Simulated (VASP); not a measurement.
A run of VASP 6.6.1 is set up as follows.

File INCAR:

```
PREC = Accurate ; ENCUT = 500
EDIFF = 1E-6 ; ISMEAR = 0
SIGMA = 0.2 ; LREAL = False
LASPH = True ; NELM = 120
ALGO = Normal ; ISIF = 2
LWAVE = False ; LCHARG = False
GGA = PE ; NBANDS = 38
GGA_COMPAT = False
```

KPOINTS

```
regular mesh
0
Gamma
  4 4 4
```

File POSCAR:

```
Ba3Bi2
1.0
    2.9108024809      1.6805525959      7.9205592137
   -2.9108024809      1.6805525959      7.9205592137
    0.0000000000     -3.3611051918      7.9205592137
Ba Bi
3 2
Direct
    0.0000000000      0.0000000000      0.0000000000
    0.7732276754      0.7732276754      0.7732276754
    0.2267723246      0.2267723246      0.2267723246
    0.5965592970      0.5965592970      0.5965592970
    0.4034407030      0.4034407030      0.4034407030
```

Potentials or basis: VASP PAW PBE potentials, release 64 (Ba_sv, Bi_d).

Command:

```console
$ cat potpaw_PBE.64/Ba_sv/POTCAR potpaw_PBE.64/Bi_d/POTCAR > POTCAR
$ mpirun -np 1 vasp_std > vasp.out
```

Question: What does it give for the largest force?

Answer: 0.094 eV/Å.

Question: What does it give for the pressure?

Answer: 0.3 GPa.

Forces in eV/Å, atoms in the order of the input:
```
Ba   0.000  0.000  0.000
Ba   0.000  0.000  0.094
Ba   0.000  0.000 -0.094
Bi   0.000  0.000  0.026
Bi   0.000  0.000 -0.026
```

The PBE single point behind this (5 atoms in its input) took 3.8 min on one MPI rank of Intel Xeon 8481C. The host was shared, so the time is rough.
